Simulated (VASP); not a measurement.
Here is a VASP 6.6.1 calculation.

Contents of INCAR:

```
  PREC = Accurate
  ENCUT = 600
  EDIFF = 1E-6
  ISMEAR = 0
  SIGMA = 0.1
  LREAL = F
  LASPH = T
  NELM = 150
  ALGO = Normal
  ISIF = 3
  LWAVE = F
  LCHARG = F
  ISPIN = 2
  MAGMOM = 2.56 0 0 0 0
  LORBIT = 11
  LMAXMIX = 4
  GGA = PE
  IBRION = 2
  NSW = 90
  EDIFFG = -0.04
```

KPOINTS

```
regular mesh
0
Gamma
  4 4 4
```

Contents of POSCAR:

```
CoCuBr3
1.0
    4.7317967199      0.0000000000      0.0000000000
    0.0000000000      4.7317967199      0.0000000000
    0.0000000000      0.0000000000      4.7317967199
Co Cu Br
1 1 3
Direct
    0.0000000000      0.0000000000      0.0000000000
    0.5000000000      0.5000000000      0.5000000000
    0.0000000000      0.5000000000      0.5000000000
    0.5000000000      0.0000000000      0.5000000000
    0.5000000000      0.5000000000      0.0000000000
```

Potentials or basis: VASP PAW PBE potentials, release 64 (Co, Cu, Br).

Command:

```console
$ cat potpaw_PBE.64/Co/POTCAR potpaw_PBE.64/Cu/POTCAR potpaw_PBE.64/Br/POTCAR > POTCAR
$ mpirun -np 1 vasp_std > vasp.out
```

(1) Estimate the net moment.

(2) Predict the relaxed volume.

(3) Estimate the space group after relaxing (to 0.1 Å).

## Answers

(1) -2.49 μB per cell.

(2) 25.40 Å³/atom.

(3) Pm-3m (No. 221).

Caveat: the volume moved by over 15 % at a fixed basis, so the end points are rough.

The PBE cell relaxation behind this (5 atoms in its input) took 3 min of wall time on one MPI rank of Intel Xeon 6975P-C (Granite Rapids). The host was shared with other jobs.
